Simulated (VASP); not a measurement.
# Ga3BAs4 (Pm-3m) in VASP: single point with PBE

Aim: the single point of Ga3BAs4 with PBE.

All numbers are computed with VASP 6.6.1; they aren't measurements. Logs are shortened: lines on timing, memory, paths and dates and some standing lists are left out, and cuts for length are marked.

## (1) The cell of the first run

It takes space group Pm-3m (No. 221, cubic). The conventional cell has a = 5.282 Å, b = 5.282 Å, c = 5.282 Å, α = 90.00°, β = 90.00°, γ = 90.00°. Within 3.5 Å of Ga (site symmetry 4/mmm) lie 2 B at 2.64 Å and 4 As at 2.64 Å. B (site symmetry m-3m) has 6 Ga at 2.64 Å within 3.5 Å. As (site symmetry 4/mmm) has 4 Ga at 2.64 Å and 2 As at 2.64 Å within 3.5 Å. As (site symmetry m-3m) has 6 As at 2.64 Å within 3.5 Å.

The cell was generated, and may not be a known phase.

## (2) Single point, PBE

File INCAR:

```
PREC = Accurate
ENCUT = 500
EDIFF = 1E-6
ISMEAR = 0
SIGMA = 0.2
LREAL = False
LASPH = True
NELM = 120
ALGO = Normal
ISIF = 2
LWAVE = False
LCHARG = True
GGA = PE
LELF = True
LVHAR = True
NBANDS = 41
GGA_COMPAT = False
```

File KPOINTS:

```
regular mesh
0
Gamma
  3 3 3
```

File POSCAR:

```
Ga3BAs4
1.0
    5.2823713344      0.0000000000      0.0000000000
    0.0000000000      5.2823713344      0.0000000000
    0.0000000000      0.0000000000      5.2823713344
Ga B As
3 1 4
Direct
    0.5000000000      0.0000000000      0.0000000000
    0.0000000000      0.5000000000      0.0000000000
    0.0000000000      0.0000000000      0.5000000000
    0.0000000000      0.0000000000      0.0000000000
    0.0000000000      0.5000000000      0.5000000000
    0.5000000000      0.0000000000      0.5000000000
    0.5000000000      0.5000000000      0.0000000000
    0.5000000000      0.5000000000      0.5000000000
```

Potentials or basis: VASP PAW PBE potentials, release 64 (Ga_d, B, As).

The run is started by

```sh
cat potpaw_PBE.64/Ga_d/POTCAR potpaw_PBE.64/B/POTCAR potpaw_PBE.64/As/POTCAR > POTCAR
mpirun -np 1 vasp_std > vasp.out
```

OUTCAR:

```text
PREC = Accurate
   ENCUT = 500
   EDIFF = 1E-6
   ISMEAR = 0
   LREAL = False
   LASPH = True
   NELM = 120
   ISIF = 2
   GGA = PE

 ion  position               nearest neighbor table
   1  0.500  0.000  0.000-   6 2.64   7 2.64   6 2.64   7 2.64
   2  0.000  0.500  0.000-   5 2.64   7 2.64   5 2.64   7 2.64
   3  0.000  0.000  0.500-   5 2.64   6 2.64   5 2.64   6 2.64
   4  0.000  0.000  0.000-
   5  0.000  0.500  0.500-   2 2.64   3 2.64   8 2.64   2 2.64   3 2.64   8 2.64
   6  0.500  0.000  0.500-   1 2.64   3 2.64   8 2.64   1 2.64   8 2.64   3 2.64
   7  0.500  0.500  0.000-   1 2.64   2 2.64   8 2.64   8 2.64   1 2.64   2 2.64
   8  0.500  0.500  0.500-   5 2.64   6 2.64   7 2.64   7 2.64   6 2.64   5 2.64

  LATTYP: Found a simple cubic cell.
 ALAT       =     5.2823713344

  Lattice vectors:

 A1 = (   5.2823713344,   0.0000000000,   0.0000000000)
 A2 = (   0.0000000000,   5.2823713344,   0.0000000000)
 A3 = (   0.0000000000,   0.0000000000,   5.2823713344)

Analysis of symmetry for initial positions (statically):
=====================================================================
 Subroutine PRICEL returns:
 Original cell was already a primitive cell.

 Routine SETGRP: Setting up the symmetry group for a
 simple cubic supercell.

 Subroutine GETGRP returns: Found 48 space group operations
 (whereof 48 operations were pure point group operations)
 out of a pool of 48 trial point group operations.

The static configuration has the point symmetry O_h .

Analysis of symmetry for dynamics (positions and initial velocities):
=====================================================================
 Subroutine PRICEL returns:
 Original cell was already a primitive cell.

 Routine SETGRP: Setting up the symmetry group for a
 simple cubic supercell.

 Subroutine GETGRP returns: Found 48 space group operations
 (whereof 48 operations were pure point group operations)
 out of a pool of 48 trial point group operations.

The dynamic configuration has the point symmetry O_h .

 Subroutine INISYM returns: Found 48 space group operations
 (whereof 48 operations are pure point group operations),
 and found     1 'primitive' translations

[... 86 lines left out ...]
   LREAL  =      F    real-space projection
   EDIFFG = 0.1E-04   stopping-criterion for IOM
   NSW    =      0    number of steps for IOM
   IBRION =     -1    ionic relax: 0-MD 1-quasi-New 2-CG
   NFREE  =      0    steps in history (QN), initial steepest desc. (CG)
   ISIF   =      2    stress and relaxation
   ISYM   =      2    0-nonsym 1-usesym 2-fastsym
   POTIM  = 0.5000    time-step for ionic-motion
   TEBEG  =    0.0;   TEEND  =   0.0 temperature during run
   PSTRESS=    0.0 pullay stress
   NELECT =      62.0000    total number of electrons
   NUPDOWN=      -1.0000    fix difference up-down
   EMIN   =  10.00;   EMAX   =-10.00  energy-range for DOS
   EFERMI =   0.00;   METHOD = LEGACY
   ISMEAR =     0;   SIGMA  =   0.20  broadening in eV -4-tet -1-fermi 0-gaus
   EFERMI_NEDOS =   21; number of points for ismear=-14 and -15
   IALGO  =     38    algorithm
   IMIX   =      4    mixing-type and parameters
     AMIX     =   0.40;   BMIX     =  1.00
     AMIX_MAG =   1.60;   BMIX_MAG =  1.00
  volume/ion in A,a.u.               =      18.42       124.33
  Fermi-wavevector in a.u.,A,eV,Ry     =   1.226619  2.317974 20.471257  1.504595
  Thomas-Fermi vector in A             =   2.361613
   LORBIT       =      0    0 simple, 1 ext, 2 COOP (PROOUT), +10 PAW based schemes
   GGA     = PE    functional components
   LHFCALC =     F    Hartree Fock is set to
   AEXX    =    0.0000 exact exchange contribution
   IVDW    =     0    specifies the selected vdW correction
   LEPSILON=     F    determine dielectric tensor
   LRPA    =     F    only Hartree local field effects (RPA)
 non-spin polarized calculation
 Gauss-broadening in eV      SIGMA  =   0.20
  energy-cutoff  :      500.00
  volume of cell :      147.40
 maximum number of plane-waves:      3744
 NGX is ok and might be reduce to    40

 number of electron      61.9999974 magnetization

 Free energy of the ion-electron system (eV)
  ---------------------------------------------------
  ext. energy  EPLUGINS =         0.00000000
  ---------------------------------------------------
  free energy    TOTEN  =       -31.06090144 eV

  energy without entropy =      -31.01728700  energy(sigma->0) =      -31.03909422

 E-fermi :   5.7316     XC(G=0): -10.6025

 val. band max:        5.3779329437   @ k =   0.3333   0.3333   0.0000
 cond. band min:       5.9222595914   @ k =   0.3333   0.3333   0.3333
 fundamental gap:      0.5443266477
 Fermi energy:         5.7315715507

 k-point     1 :       0.0000    0.0000    0.0000
  band No.  band energies     occupation
      1      -9.6347      2.00000
      2      -9.6217      2.00000
      3      -9.6217      2.00000
      4      -9.4608      2.00000
      5      -9.4452      2.00000
      6      -9.4452      2.00000
[... 165 lines left out ...]
     40      10.1999      0.00000
     41      10.2090      0.00000

------------------------ aborting loop because EDIFF is reached ----------------------------------------

  FORCE on cell =-STRESS in cart. coord.  units (eV):
  Direction    XX          YY          ZZ          XY          YZ          ZX
  --------------------------------------------------------------------------------------
  -------------------------------------------------------------------------------------
  Total       -0.5275299     -0.5275299     -0.5275299      0.0000000     -0.0000000      0.0000000
  in kB       -5.7341745     -5.7341745     -5.7341745      0.0000000     -0.0000000      0.0000000
  external PRESSURE =      -5.7341745 kB  Pullay stress =       0.0000000 kB

 VOLUME and BASIS-vectors are now :
 -----------------------------------------------------------------------------
  energy-cutoff  :      500.00
  volume of cell :      147.40
      direct lattice vectors                 reciprocal lattice vectors
     5.282371334  0.000000000  0.000000000     0.189308918  0.000000000  0.000000000
     0.000000000  5.282371334  0.000000000     0.000000000  0.189308918  0.000000000
     0.000000000  0.000000000  5.282371334     0.000000000  0.000000000  0.189308918

 POSITION                                       TOTAL-FORCE (eV/Angst)
 -----------------------------------------------------------------------------------
      2.64119      0.00000      0.00000         0.000000      0.000000      0.000000
      0.00000      2.64119      0.00000         0.000000      0.000000      0.000000
      0.00000      0.00000      2.64119         0.000000      0.000000      0.000000
      0.00000      0.00000      0.00000         0.000000      0.000000      0.000000
      0.00000      2.64119      2.64119         0.000000      0.000000      0.000000
      2.64119      0.00000      2.64119         0.000000      0.000000      0.000000
      2.64119      2.64119      0.00000         0.000000      0.000000      0.000000
      2.64119      2.64119      2.64119         0.000000      0.000000      0.000000
 -----------------------------------------------------------------------------------
    total drift:                               -0.000000      0.000000     -0.000000

  FREE ENERGIE OF THE ION-ELECTRON SYSTEM (eV)
  ---------------------------------------------------
  free  energy   TOTEN  =       -31.0609014378 eV

  energy  without entropy=      -31.0172870004  energy(sigma->0) =      -31.03909422
```

OSZICAR:

```text
N       E                     dE             d eps       ncg     rms          rms(c)
DAV:   1     0.495742551359E+03    0.49574E+03   -0.27433E+04   360   0.204E+03
DAV:   2     0.433393973681E+02   -0.45240E+03   -0.43312E+03   360   0.527E+02
DAV:   3    -0.275361662710E+02   -0.70876E+02   -0.67390E+02   375   0.151E+02
DAV:   4    -0.316633071242E+02   -0.41271E+01   -0.39808E+01   403   0.356E+01
DAV:   5    -0.317781491442E+02   -0.11484E+00   -0.11460E+00   390   0.567E+00    0.557E+00
DAV:   6    -0.310563314141E+02    0.72182E+00   -0.25618E+00   432   0.974E+00    0.298E+00
DAV:   7    -0.310636544092E+02   -0.73230E-02   -0.41604E-01   375   0.229E+00    0.176E+00
DAV:   8    -0.310618358461E+02    0.18186E-02   -0.49887E-02   440   0.120E+00    0.451E-01
DAV:   9    -0.310608035875E+02    0.10323E-02   -0.92311E-03   431   0.484E-01    0.840E-02
DAV:  10    -0.310608862536E+02   -0.82666E-04   -0.12550E-03   398   0.215E-01    0.329E-02
DAV:  11    -0.310609062929E+02   -0.20039E-04   -0.13886E-04   390   0.743E-02    0.201E-02
DAV:  12    -0.310609015775E+02    0.47154E-05   -0.52573E-05   488   0.382E-02    0.570E-03
DAV:  13    -0.310609014378E+02    0.13973E-06   -0.80184E-06   408   0.229E-02
   1 F= -.31060901E+02 E0= -.31039094E+02  d E =-.436144E-01
```

stdout:

```text
POSCAR found type information on POSCAR GaB As
 POSCAR found :  3 types and       8 ions
 scaLAPACK will be used
 LDA part: xc-table for (Slater+PW92), standard interpolation
 POSCAR, INCAR and KPOINTS ok, starting setup
 FFT: planning ... GRIDC
 FFT: planning ... GRID_SOFT
 FFT: planning ... GRID
 WAVECAR not read
 entering main loop
```

It took 28 s on 1 thread of Intel Xeon (Emerald Rapids), shared host; peak memory 0.24 GiB.

Results:

```
Free energy            : -31.0609 eV
Pressure               : -0.6 GPa
Band gap on the k mesh : zero (bands 31 and 32 overlap by 0.63 eV)
```

Levels at points of the mesh, in eV from the Fermi level:
```tsv
k point	band 27	band 28	band 29	band 30	band 31	band 32	band 33	band 34	band 35	band 36
(0.00, 0.00, 0.00)	-3.22	-3.22	-3.15	-3.15	-3.15	0.30	0.30	0.30	0.65	3.00
```

Caveat: the k points lie up to 0.40 Å⁻¹ apart, too coarse for converged energies and pressures of a metal; semilocal functionals underestimate gaps, and a narrow one can read as zero.

The gap in the log of VASP goes by the Fermi energy; the results here count the filled bands.